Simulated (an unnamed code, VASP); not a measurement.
## Two plane-wave programs on GeS3

```
Ge S
1.0
     4.13114    0.00000    0.00000
     0.00000    4.13114    0.00000
     0.00000    0.00000    4.13114
Ge S
1 3
Direct
  0.00000 0.00000 0.00000
  0.00000 0.50000 0.50000
  0.50000 0.00000 0.50000
  0.50000 0.50000 0.00000
```

Alike in both runs: functional PBE; k mesh 12 × 12 × 12; occupations gaussian, width 0.1 eV; no spin polarisation.

The unnamed code relaxed the structure, and its values are those at the end. VASP's run is a single point on that final structure, the one shown.

```csv
,VASP,unnamed code
version,VASP 6.6.1,unnamed code
potentials or method,"VASP PAW PBE potentials, release 64 (Ge_d, S)","scalar-relativistic, plane waves, PAW"
plane-wave cutoff (eV),520,420
valence electrons in the cell,32,32
```

The unnamed code gave:

```
gap on the k mesh at the Fermi level (eV) : none
pressure (GPa)                            : 0.0
```

Problem. What did VASP give for the same quantities?

Solution. gap on the k mesh at the Fermi level (eV): none; pressure (GPa): -0.1.

A gap of «none» marks a metal or a gap that the smearing closes.

Cost of the runs:

|  | unnamed code | VASP |
| --- | --- | --- |
| wall time | 20 s | not given |
| run on | 1 thread | 1 core |
| processor | Intel Xeon 6975P-C (Granite Rapids) | Intel Xeon 6975P-C (Granite Rapids) |
| launch command | `dft run input.yaml --threads 1 --pin off --max-ram 2560MiB --backend cpu --events-out ev --progress --plain --runs-dir out` | `mpirun -np 1 vasp_std > vasp.out` |

Each time is that of a single run on a shared host, so it is rough. The unnamed code's time covers its whole relaxation, of 4 steps. The unnamed code was a development build. These times show the scale of the cost.
